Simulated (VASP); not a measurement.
# La2RuO4 (I4/mmm) in VASP: single point with PBE

Aim: the single point of La2RuO4 with PBE.

Everything below comes from runs of VASP 6.6.1. Logs are shortened: lines on timing, memory, paths and dates and some standing lists are left out, and cuts for length are marked.

### 1 The cell of the first run

Symmetry: I4/mmm, No. 139, tetragonal system. Conventional cell: a = 3.895 Å, b = 3.895 Å, c = 12.831 Å, α = 90.00°, β = 90.00°, γ = 90.00°. La (site symmetry 4mm) has 9 O at 2.46 to 2.76 Å and 4 Ru at 3.34 Å within 3.4 Å. Ru (site symmetry 4/mmm) has 6 O at 1.95 to 2.07 Å within 2.6 Å. Within 2.6 Å of O (site symmetry mmm) lie 2 Ru at 1.95 Å. O (site symmetry 4mm) has 1 Ru at 2.07 Å and 5 La at 2.46 to 2.76 Å and 4 O at 2.84 Å within 2.9 Å.

### 2 Single point, PBE

Contents of POSCAR:

```
La2RuO4
1.0
    0.0000000000      3.8950580000      0.0000000000
    3.8950580000      0.0000000000      0.0000000000
    1.9475290000      1.9475290000     -6.4152600000
La Ru O
2 1 4
Direct
    0.1468000000      0.1468000000      0.7064000000
    0.8532000000      0.8532000000      0.2936000000
    0.5000000000      0.5000000000      0.0000000000
    0.5000000000      0.0000000000      0.0000000000
    0.0000000000      0.5000000000      0.0000000000
    0.3389000000      0.3389000000      0.3222000000
    0.6611000000      0.6611000000      0.6778000000
```

Contents of INCAR.step1:

```
SYSTEM = La2RuO4
PREC = Accurate
ENCUT = 520
EDIFF = 1E-6
ISMEAR = -1
SIGMA = 0.0242
LREAL = .False.
LASPH = .True.
NELM = 80
ALGO = Normal
ISIF = 2
LWAVE = .False.
LCHARG = .True.
LMAXMIX = 6
GGA = PE
NBANDS = 39
```

Contents of KPOINTS.step1:

```
regular mesh
0
Gamma
  7 7 7
  0 0 0
```

Contents of INCAR.step2:

```
SYSTEM = La2RuO4
PREC = Accurate
ENCUT = 520
EDIFF = 1E-6
ISMEAR = -5
SIGMA = 0.0242
LREAL = .False.
LASPH = .True.
NELM = 80
ALGO = Normal
ISIF = 2
LWAVE = .False.
LCHARG = .False.
LMAXMIX = 6
GGA = PE
LORBIT = 11
NBANDS = 39
NEDOS = 2001
ICHARG = 11
```

Contents of KPOINTS.step2:

```
regular mesh
0
Gamma
  11 11 11
  0 0 0
```

Potentials or basis: VASP PAW PBE potentials, release 64 (La, Ru_pv, O).

The run is started by

```console
> cat potpaw_PBE.64/La/POTCAR potpaw_PBE.64/Ru_pv/POTCAR potpaw_PBE.64/O/POTCAR > POTCAR
> cp INCAR.step1 INCAR
> cp KPOINTS.step1 KPOINTS
> mpirun -np 1 vasp_std > vasp.out
> cp INCAR.step2 INCAR
> cp KPOINTS.step2 KPOINTS
> mpirun -np 1 vasp_std > vasp.out
```

OUTCAR:

```text
SYSTEM = La2RuO4
   PREC = Accurate
   ENCUT = 520
   EDIFF = 1E-6
   ISMEAR = -5
   LREAL = .False.
   LASPH = .True.
   NELM = 80
   ISIF = 2
   GGA = PE
   LORBIT = 11
   ICHARG = 11

 ion  position               nearest neighbor table
   1  0.147  0.147  0.706-   6 2.46   5 2.71   4 2.71   5 2.71   4 2.71   7 2.76   7 2.76   7 2.76
                             7 2.76   3 3.34   3 3.34   3 3.34   3 3.34
   2  0.853  0.853  0.294-   7 2.46   5 2.71   4 2.71   5 2.71   4 2.71   6 2.76   6 2.76   6 2.76
                             6 2.76   3 3.34   3 3.34   3 3.34   3 3.34
   3  0.500  0.500  0.000-   4 1.95   5 1.95   4 1.95   5 1.95   6 2.07   7 2.07   1 3.34   1 3.34
                             1 3.34   2 3.34   2 3.34   2 3.34   1 3.34   2 3.34
   4  0.500  0.000  0.000-   3 1.95   3 1.95   2 2.71   1 2.71   1 2.71   2 2.71
   5  0.000  0.500  0.000-   3 1.95   3 1.95   2 2.71   1 2.71   2 2.71   1 2.71
   6  0.339  0.339  0.322-   3 2.07   1 2.46   2 2.76   2 2.76   2 2.76   2 2.76
   7  0.661  0.661  0.678-   3 2.07   2 2.46   1 2.76   1 2.76   1 2.76   1 2.76

  LATTYP: Found a body centered tetragonal cell.
 ALAT       =     3.8950580000
 C/A-ratio  =     3.2940510770

  Lattice vectors:

 A1 = (  -1.9475290000,   1.9475290000,   6.4152600000)
 A2 = (   1.9475290000,  -1.9475290000,   6.4152600000)
 A3 = (   1.9475290000,   1.9475290000,  -6.4152600000)

Analysis of symmetry for initial positions (statically):
=====================================================================
 Subroutine PRICEL returns:
 Original cell was already a primitive cell.

 Routine SETGRP: Setting up the symmetry group for a
 body centered tetragonal supercell.

 Subroutine GETGRP returns: Found 16 space group operations
 (whereof 16 operations were pure point group operations)
 out of a pool of 16 trial point group operations.

The static configuration has the point symmetry D_4h.

Analysis of symmetry for dynamics (positions and initial velocities):
=====================================================================
 Subroutine PRICEL returns:
 Original cell was already a primitive cell.

 Routine SETGRP: Setting up the symmetry group for a
 body centered tetragonal supercell.

 Subroutine GETGRP returns: Found 16 space group operations
 (whereof 16 operations were pure point group operations)
 out of a pool of 16 trial point group operations.

The dynamic configuration has the point symmetry D_4h.

 Subroutine INISYM returns: Found 16 space group operations
 (whereof 16 operations are pure point group operations),
 and found     1 'primitive' translations

----------------------------------------------------------------------------------------

                                     Primitive cell

  volume of cell :      97.3290

  direct lattice vectors                    reciprocal lattice vectors
     0.000000000  3.895058000  0.000000000     0.000000000  0.256735586  0.077939164
     3.895058000  0.000000000  0.000000000     0.256735586  0.000000000  0.077939164
     1.947529000  1.947529000 -6.415260000     0.000000000  0.000000000 -0.155878328

  length of vectors
     3.895058000  3.895058000  6.981496923     0.268305189  0.268305189  0.155878328

  position of ions in fractional coordinates (direct lattice)
     0.146800000  0.146800000  0.706400000
     0.853200000  0.853200000  0.293600000
     0.500000000  0.500000000  0.000000000
     0.500000000  0.000000000  0.000000000
     0.000000000  0.500000000  0.000000000
     0.338900000  0.338900000  0.322200000
     0.661100000  0.661100000  0.677800000

  ion indices of the primitive-cell ions
   primitive index   ion index
                 1           1
                 2           2
                 3           3
                 4           4
                 5           5
                 6           6
                 7           7

----------------------------------------------------------------------------------------

 KPOINTS: regular mesh

Automatic generation of k-mesh.
 Grid dimensions read from file:
 generate k-points for:   11   11   11

 Generating k-lattice:

  Cartesian coordinates                     Fractional coordinates (reciprocal lattice)
     0.000000000  0.023339599  0.007085379     0.090909091  0.000000000  0.000000000
     0.023339599  0.000000000  0.007085379     0.000000000  0.090909091  0.000000000
     0.000000000  0.000000000 -0.014170757     0.000000000  0.000000000  0.090909091

  Length of vectors
     0.024391381  0.024391381  0.014170757

  Shift w.r.t. Gamma in fractional coordinates (k-lattice)
     0.000000000  0.000000000  0.000000000

 TETIRR: Found   3746 inequivalent tetrahedra from     7986

 Subroutine IBZKPT returns following result:
 ===========================================

 Found    126 irreducible k-points:

 Following reciprocal coordinates:
            Coordinates               Weight
  0.000000  0.000000  0.000000      1.000000
  0.090909  0.000000 -0.000000      8.000000
  0.181818  0.000000  0.000000      8.000000
  0.272727  0.000000 -0.000000      8.000000
  0.363636  0.000000  0.000000      8.000000
  0.454545  0.000000  0.000000      8.000000
[... 16 lines left out ...]
 -0.272727  0.181818  0.000000     16.000000
 -0.181818  0.181818  0.000000      4.000000
 [... further k-points ...]
   k-points           NKPTS =    126   k-points in BZ     NKDIM =    126   number of bands    NBANDS=     39
   number of dos      NEDOS =   2001   number of ions     NIONS =      7
   total plane-waves  NPLWV =  48600
   dimension x,y,z NGX =    30 NGY =   30 NGZ =   54
   dimension x,y,z NGXF=    60 NGYF=   60 NGZF=  108
   ions per type =               2   1   4
   NGX,Y,Z   is equivalent  to a cutoff of  12.80, 12.80, 12.86 a.u.
   NGXF,Y,Z  is equivalent  to a cutoff of  25.61, 25.61, 25.72 a.u.
 SYSTEM =  La2RuO4
   PREC   = accura    normal or accurate (medium, high low for compatibility)
   ISTART =      0    job   : 0-new  1-cont  2-samecut
   ICHARG =     11    charge: 1-file 2-atom 10-const
   ISPIN  =      1    spin polarized calculation?
   LNONCOLLINEAR =      F non collinear calculations
   LSORBIT =      F    spin-orbit coupling
   LASPH  =      T    aspherical Exc in radial PAW
   ENCUT  =  520.0 eV  38.22 Ry    6.18 a.u.   7.24  7.24 12.98*2*pi/ulx,y,z
   NELM   =     80;   NELMIN=  2; NELMDL=  0     # of ELM steps
   EDIFF  = 0.1E-05   stopping-criterion for ELM
   LREAL  =      F    real-space projection
   EDIFFG = 0.1E-04   stopping-criterion for IOM
   NSW    =      0    number of steps for IOM
   IBRION =     -1    ionic relax: 0-MD 1-quasi-New 2-CG
   NFREE  =      0    steps in history (QN), initial steepest desc. (CG)
   ISIF   =      2    stress and relaxation
   ISYM   =      2    0-nonsym 1-usesym 2-fastsym
   POTIM  = 0.5000    time-step for ionic-motion
   TEBEG  =    0.0;   TEEND  =   0.0 temperature during run
   PSTRESS=    0.0 pullay stress
   NELECT =      60.0000    total number of electrons
   NUPDOWN=      -1.0000    fix difference up-down
   EMIN   =  10.00;   EMAX   =-10.00  energy-range for DOS
   EFERMI =   0.00;   METHOD = LEGACY
   ISMEAR =    -5;   SIGMA  =   0.02  broadening in eV -4-tet -1-fermi 0-gaus
   EFERMI_NEDOS =   21; number of points for ismear=-14 and -15
   IALGO  =     38    algorithm
   IMIX   =      4    mixing-type and parameters
     AMIX     =   0.40;   BMIX     =  1.00
     AMIX_MAG =   1.60;   BMIX_MAG =  1.00
  volume/ion in A,a.u.               =      13.90        93.83
  Fermi-wavevector in a.u.,A,eV,Ry     =   1.393300  2.632955 26.412773  1.941284
  Thomas-Fermi vector in A             =   2.516959
   LORBIT       =     11    0 simple, 1 ext, 2 COOP (PROOUT), +10 PAW based schemes
   GGA     = PE    functional components
   LHFCALC =     F    Hartree Fock is set to
   AEXX    =    0.0000 exact exchange contribution
   IVDW    =     0    specifies the selected vdW correction
   LEPSILON=     F    determine dielectric tensor
   LRPA    =     F    only Hartree local field effects (RPA)
 non-spin polarized calculation
 Fermi weights with tetrahedron method with Bloechl corrections
  energy-cutoff  :      520.00
  volume of cell :       97.33
 maximum number of plane-waves:      2639
 NGX is ok and might be reduce to    30

 number of electron      60.0000002 magnetization

 Free energy of the ion-electron system (eV)
  ---------------------------------------------------
  ext. energy  EPLUGINS =         0.00000000
  ---------------------------------------------------
  free energy    TOTEN  =       -54.95709308 eV

  energy without entropy =      -54.95709308  energy(sigma->0) =      -54.95709308

 E-fermi :  10.5267     XC(G=0): -11.4792

 val. band max:       10.5335002439   @ k =  -0.3636  -0.4545   0.0909
 cond. band min:      10.5194994252   @ k =  -0.2727   0.0000   0.2727
 fundamental gap:     -0.0140008187
 Fermi energy:        10.5267007660

 k-point     1 :       0.0000    0.0000    0.0000
  band No.  band energies     occupation
      1     -33.1450      2.00000
      2     -33.1450      2.00000
      3     -33.0075      2.00000
      4     -22.9277      2.00000
      5     -22.7454      2.00000
      6     -10.4714      2.00000
[... 31 lines left out ...]
     38      12.1454      0.00000
     39      12.1486      0.00000

 k-point     2 :       0.0909    0.0000   -0.0000
  band No.  band energies     occupation
      1     -33.1474      2.00000
      2     -33.1449      2.00000
      3     -33.0074      2.00000
      4     -22.9195      2.00000
      5     -22.7448      2.00000
      6     -10.4300      2.00000
[... 31 lines left out ...]
     38      12.1375      0.00000
     39      12.1470      0.00000

 k-point     3 :       0.1818    0.0000    0.0000
  band No.  band energies     occupation
      1     -33.1540      2.00000
      2     -33.1446      2.00000
      3     -33.0070      2.00000
      4     -22.8968      2.00000
      5     -22.7437      2.00000
      6     -10.3268      2.00000
[... 31 lines left out ...]
     38      12.1534      0.00000
     39      12.3031      0.00000

 k-point     4 :       0.2727    0.0000   -0.0000
  band No.  band energies     occupation
      1     -33.1625      2.00000
      2     -33.1441      2.00000
      3     -33.0065      2.00000
      4     -22.8646      2.00000
      5     -22.7445      2.00000
      6     -10.2423      2.00000
[... 31 lines left out ...]
     38      12.1778      0.00000
     39      12.3306      0.00000
[... 754 lines left out ...]
     38      12.2570      0.00000
     39      12.3078      0.00000

 k-point    23 :      -0.2727    0.1818    0.0000
  band No.  band energies     occupation
      1     -33.1619      2.00000
      2     -33.1530      2.00000
      3     -33.0060      2.00000
      4     -22.8464      2.00000
      5     -22.7326      2.00000
      6     -10.0264      2.00000
[... 31 lines left out ...]
     38      12.2559      0.00000
     39      12.3190      0.00000

 k-point    24 :      -0.1818    0.1818    0.0000
  band No.  band energies     occupation
      1     -33.1536      2.00000
      2     -33.1534      2.00000
      3     -33.0065      2.00000
      4     -22.8736      2.00000
      5     -22.7354      2.00000
      6     -10.1526      2.00000
[... 31 lines left out ...]
     38      12.2704      0.00000
     39      12.3176      0.00000

 [... further k-points ...]

------------------------ aborting loop because EDIFF is reached ----------------------------------------

  FORCE on cell =-STRESS in cart. coord.  units (eV):
  Direction    XX          YY          ZZ          XY          YZ          ZX
  --------------------------------------------------------------------------------------
  -------------------------------------------------------------------------------------
  Total        4.5276284      4.5276284     -4.2645490      0.0000000     -0.0000000      0.0000000
  in kB       74.5313924     74.5313924    -70.2007205      0.0000000     -0.0000000      0.0000000
  external PRESSURE =      26.2873548 kB  Pullay stress =       0.0000000 kB

 VOLUME and BASIS-vectors are now :
 -----------------------------------------------------------------------------
  energy-cutoff  :      520.00
  volume of cell :       97.33
      direct lattice vectors                 reciprocal lattice vectors
     0.000000000  3.895058000  0.000000000     0.000000000  0.256735586  0.077939164
     3.895058000  0.000000000  0.000000000     0.256735586  0.000000000  0.077939164
     1.947529000  1.947529000 -6.415260000     0.000000000  0.000000000 -0.155878328

 POSITION                                       TOTAL-FORCE (eV/Angst)
 -----------------------------------------------------------------------------------
      1.94753      1.94753     -4.53174        -0.000000     -0.000000     -1.272143
      3.89506      3.89506     -1.88352         0.000000      0.000000      1.272143
      1.94753      1.94753      0.00000        -0.000000     -0.000000      0.000000
      0.00000      1.94753      0.00000         0.000000      0.000000      0.000000
      1.94753      0.00000      0.00000         0.000000      0.000000      0.000000
      1.94753      1.94753     -2.06700         0.000000      0.000000     -1.341487
      3.89506      3.89506     -4.34826        -0.000000     -0.000000      1.341487
 -----------------------------------------------------------------------------------
    total drift:                               -0.000000     -0.000000     -0.000000

  FREE ENERGIE OF THE ION-ELECTRON SYSTEM (eV)
  ---------------------------------------------------
  free  energy   TOTEN  =       -54.9570930751 eV

  energy  without entropy=      -54.9570930751  energy(sigma->0) =      -54.95709308

 total charge

# of ion       s       p       d       f       tot
--------------------------------------------------
    1        1.999   5.673   0.589   0.247   8.508
    2        1.999   5.673   0.589   0.247   8.508
    3        0.323   6.348   6.055   0.000  12.727
    4        1.552   3.504   0.000   0.000   5.056
    5        1.552   3.504   0.000   0.000   5.056
    6        1.558   3.399   0.000   0.000   4.957
    7        1.558   3.399   0.000   0.000   4.957
--------------------------------------------------
tot         10.541  31.500   7.234   0.495  49.770
```

Run time: 14 min. Hardware: 1 thread of Intel Xeon (Emerald Rapids), shared host; peak memory 0.55 GiB.

What came out:

* Valence electrons inside the program's atomic spheres: La 8.51; Ru 12.73; O 5.06, 4.96 (each value once)

Caveat: spin-orbit coupling is left out, which moves the levels of the heavy elements.
